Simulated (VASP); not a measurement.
# AlNi (Pm-3m) in VASP: single point with PBE+D3(BJ)

Aim: the single point of AlNi with PBE+D3(BJ).

All numbers are computed with VASP 6.6.1; they aren't measurements. Logs are shortened: lines on timing, memory, paths and dates and some standing lists are left out, and cuts for length are marked.

### Step 1. The cell of the first run

The structure is cubic, space group Pm-3m (No. 221). Conventional cell: a = 2.857 Å, b = 2.857 Å, c = 2.857 Å, α = 90.00°, β = 90.00°, γ = 90.00°. Ni (site symmetry m-3m) has 8 Al at 2.47 Å and 6 Ni at 2.86 Å within 3.3 Å. Al (site symmetry m-3m) has 8 Ni at 2.47 Å and 6 Al at 2.86 Å within 3.3 Å.

### Step 2. Single point, PBE+D3(BJ)

Input file POSCAR:

```
AlNi
1.0
    2.8569508469      0.0000000000      0.0000000000
    0.0000000000      2.8569508469      0.0000000000
    0.0000000000      0.0000000000      2.8569508469
Ni Al
1 1
Direct
    0.0000000000      0.0000000000      0.0000000000
    0.5000000000      0.5000000000      0.5000000000
```

Input file INCAR.step1:

```
SYSTEM = AlNi
PREC = Accurate
ENCUT = 520
EDIFF = 1E-6
ISMEAR = 0
SIGMA = 0.1
LREAL = .FALSE.
LASPH = .TRUE.
NELM = 120
ALGO = Normal
ISIF = 2
LWAVE = .FALSE.
LCHARG = .TRUE.
LMAXMIX = 4
GGA = PE
IVDW = 12
NBANDS = 14
GGA_COMPAT = .FALSE.
NEDOS = 2001
LORBIT = 11
```

Input file KPOINTS.step1:

```
regular mesh
0
G
  14 14 14
  0 0 0
```

Input file INCAR.step2:

```
SYSTEM = AlNi
PREC = Accurate
ENCUT = 520
EDIFF = 1E-6
ISMEAR = -5
SIGMA = 0.1
LREAL = .FALSE.
LASPH = .TRUE.
NELM = 120
ALGO = Normal
ISIF = 2
LWAVE = .FALSE.
LCHARG = .FALSE.
LMAXMIX = 4
GGA = PE
IVDW = 12
LORBIT = 11
NEDOS = 1001
ICHARG = 11
GGA_COMPAT = .FALSE.
```

Input file KPOINTS.step2:

```
regular mesh
0
G
  21 21 21
  0 0 0
```

Potentials or basis: VASP PAW PBE potentials, release 64 (Ni, Al).

Command:

```
$ cat potpaw_PBE.64/Ni/POTCAR potpaw_PBE.64/Al/POTCAR > POTCAR
$ cp INCAR.step1 INCAR
$ cp KPOINTS.step1 KPOINTS
$ mpirun -np 1 vasp_std > vasp.out
$ cp INCAR.step2 INCAR
$ cp KPOINTS.step2 KPOINTS
$ mpirun -np 1 vasp_std > vasp.out
```

OUTCAR:

```text
SYSTEM = AlNi
   PREC = Accurate
   ENCUT = 520
   EDIFF = 1E-6
   ISMEAR = -5
   LREAL = .FALSE.
   LASPH = .TRUE.
   NELM = 120
   ISIF = 2
   GGA = PE
   IVDW = 12
   LORBIT = 11
   ICHARG = 11
 IVDW          = 12

 ion  position               nearest neighbor table
   1  0.000  0.000  0.000-   2 2.47   2 2.47   2 2.47   2 2.47   2 2.47   2 2.47   2 2.47   2 2.47

   2  0.500  0.500  0.500-   1 2.47   1 2.47   1 2.47   1 2.47   1 2.47   1 2.47   1 2.47   1 2.47

  LATTYP: Found a simple cubic cell.
 ALAT       =     2.8569508469

  Lattice vectors:

 A1 = (   2.8569508469,   0.0000000000,   0.0000000000)
 A2 = (   0.0000000000,   2.8569508469,   0.0000000000)
 A3 = (   0.0000000000,   0.0000000000,   2.8569508469)

Analysis of symmetry for initial positions (statically):
=====================================================================
 Subroutine PRICEL returns:
 Original cell was already a primitive cell.

 Routine SETGRP: Setting up the symmetry group for a
 simple cubic supercell.

 Subroutine GETGRP returns: Found 48 space group operations
 (whereof 48 operations were pure point group operations)
 out of a pool of 48 trial point group operations.

The static configuration has the point symmetry O_h .

Analysis of symmetry for dynamics (positions and initial velocities):
=====================================================================
 Subroutine PRICEL returns:
 Original cell was already a primitive cell.

 Routine SETGRP: Setting up the symmetry group for a
 simple cubic supercell.

 Subroutine GETGRP returns: Found 48 space group operations
 (whereof 48 operations were pure point group operations)
 out of a pool of 48 trial point group operations.

The dynamic configuration has the point symmetry O_h .

 Subroutine INISYM returns: Found 48 space group operations
 (whereof 48 operations are pure point group operations),
 and found     1 'primitive' translations

----------------------------------------------------------------------------------------

                                     Primitive cell

  volume of cell :      23.3189

  direct lattice vectors                    reciprocal lattice vectors
     2.856950847  0.000000000  0.000000000     0.350023523  0.000000000  0.000000000
     0.000000000  2.856950847  0.000000000     0.000000000  0.350023523  0.000000000
     0.000000000  0.000000000  2.856950847     0.000000000  0.000000000  0.350023523

  length of vectors
     2.856950847  2.856950847  2.856950847     0.350023523  0.350023523  0.350023523

  position of ions in fractional coordinates (direct lattice)
     0.000000000  0.000000000  0.000000000
     0.500000000  0.500000000  0.500000000

  ion indices of the primitive-cell ions
   primitive index   ion index
                 1           1
                 2           2

----------------------------------------------------------------------------------------

 KPOINTS: regular mesh

Automatic generation of k-mesh.
 Grid dimensions read from file:
 generate k-points for:   21   21   21

 Generating k-lattice:

  Cartesian coordinates                     Fractional coordinates (reciprocal lattice)
     0.016667787  0.000000000  0.000000000     0.047619048  0.000000000  0.000000000
     0.000000000  0.016667787  0.000000000     0.000000000  0.047619048  0.000000000
     0.000000000  0.000000000  0.016667787     0.000000000  0.000000000  0.047619048

  Length of vectors
     0.016667787  0.016667787  0.016667787

  Shift w.r.t. Gamma in fractional coordinates (k-lattice)
     0.000000000  0.000000000  0.000000000

 TETIRR: Found   4601 inequivalent tetrahedra from    55566

 Subroutine IBZKPT returns following result:
 ===========================================

 Found    286 irreducible k-points:

 Following reciprocal coordinates:
            Coordinates               Weight
  0.000000  0.000000  0.000000      1.000000
  0.047619  0.000000  0.000000      6.000000
  0.095238  0.000000  0.000000      6.000000
  0.142857  0.000000  0.000000      6.000000
  0.190476  0.000000  0.000000      6.000000
  0.238095  0.000000  0.000000      6.000000
[... 16 lines left out ...]
  0.142857  0.095238  0.000000     24.000000
  0.190476  0.095238  0.000000     24.000000
 [... further k-points ...]
   k-points           NKPTS =    286   k-points in BZ     NKDIM =    286   number of bands    NBANDS=     10
   number of dos      NEDOS =   1001   number of ions     NIONS =      2
   total plane-waves  NPLWV =  13824
   dimension x,y,z NGX =    24 NGY =   24 NGZ =   24
   dimension x,y,z NGXF=    48 NGYF=   48 NGZF=   48
   ions per type =               1   1
   NGX,Y,Z   is equivalent  to a cutoff of  13.97, 13.97, 13.97 a.u.
   NGXF,Y,Z  is equivalent  to a cutoff of  27.93, 27.93, 27.93 a.u.
 SYSTEM =  AlNi
   PREC   = accura    normal or accurate (medium, high low for compatibility)
   ISTART =      0    job   : 0-new  1-cont  2-samecut
   ICHARG =     11    charge: 1-file 2-atom 10-const
   ISPIN  =      1    spin polarized calculation?
   LNONCOLLINEAR =      F non collinear calculations
   LSORBIT =      F    spin-orbit coupling
   LASPH  =      T    aspherical Exc in radial PAW
   ENCUT  =  520.0 eV  38.22 Ry    6.18 a.u.   5.31  5.31  5.31*2*pi/ulx,y,z
   NELM   =    120;   NELMIN=  2; NELMDL=  0     # of ELM steps
   EDIFF  = 0.1E-05   stopping-criterion for ELM
   LREAL  =      F    real-space projection
   EDIFFG = 0.1E-04   stopping-criterion for IOM
   NSW    =      0    number of steps for IOM
   IBRION =     -1    ionic relax: 0-MD 1-quasi-New 2-CG
   NFREE  =      0    steps in history (QN), initial steepest desc. (CG)
   ISIF   =      2    stress and relaxation
   ISYM   =      2    0-nonsym 1-usesym 2-fastsym
   POTIM  = 0.5000    time-step for ionic-motion
   TEBEG  =    0.0;   TEEND  =   0.0 temperature during run
   PSTRESS=    0.0 pullay stress
   NELECT =      13.0000    total number of electrons
   NUPDOWN=      -1.0000    fix difference up-down
   EMIN   =  10.00;   EMAX   =-10.00  energy-range for DOS
   EFERMI =   0.00;   METHOD = LEGACY
   ISMEAR =    -5;   SIGMA  =   0.10  broadening in eV -4-tet -1-fermi 0-gaus
   EFERMI_NEDOS =   21; number of points for ismear=-14 and -15
   IALGO  =     38    algorithm
   IMIX   =      4    mixing-type and parameters
     AMIX     =   0.40;   BMIX     =  1.00
     AMIX_MAG =   1.60;   BMIX_MAG =  1.00
  volume/ion in A,a.u.               =      11.66        78.68
  Fermi-wavevector in a.u.,A,eV,Ry     =   1.347369  2.546158 24.700056  1.815403
  Thomas-Fermi vector in A             =   2.475125
   LORBIT       =     11    0 simple, 1 ext, 2 COOP (PROOUT), +10 PAW based schemes
   GGA     = PE    functional components
   LHFCALC =     F    Hartree Fock is set to
   AEXX    =    0.0000 exact exchange contribution
   IVDW    =    12    specifies the selected vdW correction
   LEPSILON=     F    determine dielectric tensor
   LRPA    =     F    only Hartree local field effects (RPA)
 non-spin polarized calculation
 Fermi weights with tetrahedron method with Bloechl corrections
  energy-cutoff  :      520.00
  volume of cell :       23.32
 maximum number of plane-waves:       647
 NGX is ok and might be reduce to    24

 number of electron      13.0000008 magnetization

 Free energy of the ion-electron system (eV)
  ---------------------------------------------------
  ext. energy  EPLUGINS =         0.00000000
  ---------------------------------------------------
  free energy    TOTEN  =       -10.52103331 eV

  energy without entropy =      -10.52103331  energy(sigma->0) =      -10.52103331

 E-fermi :  10.3645     XC(G=0): -12.1696

 val. band max:       10.3650615602   @ k =   0.3810   0.3333   0.1429
 cond. band min:      10.3336490677   @ k =   0.4762   0.3333   0.3333
 fundamental gap:     -0.0314124926
 Fermi energy:        10.3644886074

 k-point     1 :       0.0000    0.0000    0.0000
  band No.  band energies     occupation
      1      -0.9608      2.00000
      2       7.0136      2.00000
      3       7.0136      2.00000
      4       8.7685      2.00000
      5       8.7685      2.00000
      6       8.7685      2.00000
      7      15.9699      0.00000
      8      15.9699      0.00000
      9      15.9699      0.00000
     10      18.5687      0.00000

 k-point     2 :       0.0476    0.0000    0.0000
  band No.  band energies     occupation
      1      -0.9182      2.00000
      2       7.0112      2.00000
      3       7.0239      2.00000
      4       8.7494      2.00000
      5       8.7494      2.00000
      6       8.7705      2.00000
      7      15.4539      0.00000
      8      16.0264      0.00000
      9      16.0264      0.00000
     10      18.5705      0.00000

 k-point     3 :       0.0952    0.0000    0.0000
  band No.  band energies     occupation
      1      -0.7908      2.00000
      2       6.9991      2.00000
      3       7.0540      2.00000
      4       8.6950      2.00000
      5       8.6950      2.00000
      6       8.7764      2.00000
      7      14.4401      0.00000
      8      16.1933      0.00000
      9      16.1933      0.00000
     10      18.5755      0.00000

 k-point     4 :       0.1429    0.0000    0.0000
  band No.  band energies     occupation
      1      -0.5795      2.00000
      2       6.9628      2.00000
      3       7.1017      2.00000
      4       8.6123      2.00000
      5       8.6123      2.00000
      6       8.7856      2.00000
      7      13.3499      0.00000
      8      16.4638      0.00000
      9      16.4638      0.00000
     10      18.5837      0.00000

 k-point     5 :       0.1905    0.0000    0.0000
  band No.  band energies     occupation
      1      -0.2856      2.00000
      2       6.8745      2.00000
      3       7.1634      2.00000
      4       8.5115      2.00000
      5       8.5115      2.00000
      6       8.7974      2.00000
      7      12.3170      0.00000
      8      16.8285      0.00000
      9      16.8285      0.00000
     10      18.5949      0.00000

 k-point     6 :       0.2381    0.0000    0.0000
  band No.  band energies     occupation
      1       0.0888      2.00000
      2       6.6923      2.00000
      3       7.2341      2.00000
      4       8.4033      2.00000
      5       8.4033      2.00000
      6       8.8107      2.00000
      7      11.4161      0.00000
      8      17.2773      0.00000
      9      17.2773      0.00000
     10      18.6084      0.00000
[... 183 lines left out ...]
 k-point    21 :       0.4762    0.0476    0.0000
  band No.  band energies     occupation
      1       3.0530      2.00000
      2       3.8021      2.00000
      3       7.5145      2.00000
      4       8.0349      2.00000
      5       8.0492      2.00000
      6       8.8437      2.00000
      7       9.7097      2.00000
      8      18.4233      0.00000
      9      20.0259      0.00000
     10      20.4241      0.00000

 k-point    22 :       0.0952    0.0952    0.0000
  band No.  band energies     occupation
      1      -0.6218      2.00000
      2       7.0228      2.00000
      3       7.0633      2.00000
      4       8.6134      2.00000
      5       8.6869      2.00000
      6       8.7210      2.00000
      7      14.3704      0.00000
      8      14.9217      0.00000
      9      16.4142      0.00000
     10      19.2753      0.00000

 k-point    23 :       0.1429    0.0952    0.0000
  band No.  band energies     occupation
      1      -0.4115      2.00000
      2       7.0041      2.00000
      3       7.1018      2.00000
      4       8.5230      2.00000
      5       8.6170      2.00000
      6       8.7199      2.00000
      7      13.4680      0.00000
      8      14.9597      0.00000
      9      16.6820      0.00000
     10      19.4271      0.00000

 k-point    24 :       0.1905    0.0952    0.0000
  band No.  band energies     occupation
      1      -0.1193      2.00000
      2       6.9273      2.00000
      3       7.1632      2.00000
      4       8.4164      2.00000
      5       8.5194      2.00000
      6       8.7312      2.00000
      7      12.4525      0.00000
      8      15.2398      0.00000
      9      17.0432      0.00000
     10      19.5126      0.00000

 [... further k-points ...]

------------------------ aborting loop because EDIFF is reached ----------------------------------------

 Edisp (eV)   -0.90926

 E8    (eV) :    -0.4009

  FORCE on cell =-STRESS in cart. coord.  units (eV):
  Direction    XX          YY          ZZ          XY          YZ          ZX
  --------------------------------------------------------------------------------------
  -------------------------------------------------------------------------------------
  Total       0.07183     0.07183     0.07183     0.00000     0.00000     0.00000
  in kB       4.93531     4.93531     4.93531     0.00000     0.00000     0.00000
  external pressure =        4.94 kB  Pullay stress =        0.00 kB

 VOLUME and BASIS-vectors are now :
 -----------------------------------------------------------------------------
  energy-cutoff  :      520.00
  volume of cell :       23.32
      direct lattice vectors                 reciprocal lattice vectors
     2.856950847  0.000000000  0.000000000     0.350023523  0.000000000  0.000000000
     0.000000000  2.856950847  0.000000000     0.000000000  0.350023523  0.000000000
     0.000000000  0.000000000  2.856950847     0.000000000  0.000000000  0.350023523

 POSITION                                       TOTAL-FORCE (eV/Angst)
 -----------------------------------------------------------------------------------
      0.00000      0.00000      0.00000         0.000000      0.000000      0.000000
      1.42848      1.42848      1.42848         0.000000      0.000000      0.000000
 -----------------------------------------------------------------------------------
    total drift:                               -0.000000      0.000000      0.000000

  FREE ENERGIE OF THE ION-ELECTRON SYSTEM (eV)
  ---------------------------------------------------
  free  energy   TOTEN  =       -11.4302946177 eV

  energy  without entropy=      -11.4302946177  energy(sigma->0) =      -11.43029462

 total charge

# of ion       s       p       d       tot
------------------------------------------
    1        0.485   0.538   8.488   9.511
    2        0.387   0.425   0.000   0.811
--------------------------------------------------
tot          0.872   0.963   8.488  10.322
```

Wall time 47 s (1 thread of Intel Xeon 8481C, shared host); peak memory 0.21 GiB.

What came out:

- Valence electrons inside the program's atomic spheres: Ni 9.51; Al 0.81
- Dispersion energy per atom: -0.455 eV

Levels at points of the mesh, in eV from the Fermi level:
```tsv
k point	band 4	band 5	band 6	band 7	band 8	band 9
(0.00, 0.00, 0.00)	-1.60	-1.60	-1.60	5.61	5.61	5.61
```

Spin polarisation is off, so any magnetic state and its effect on volume and gap are missing.
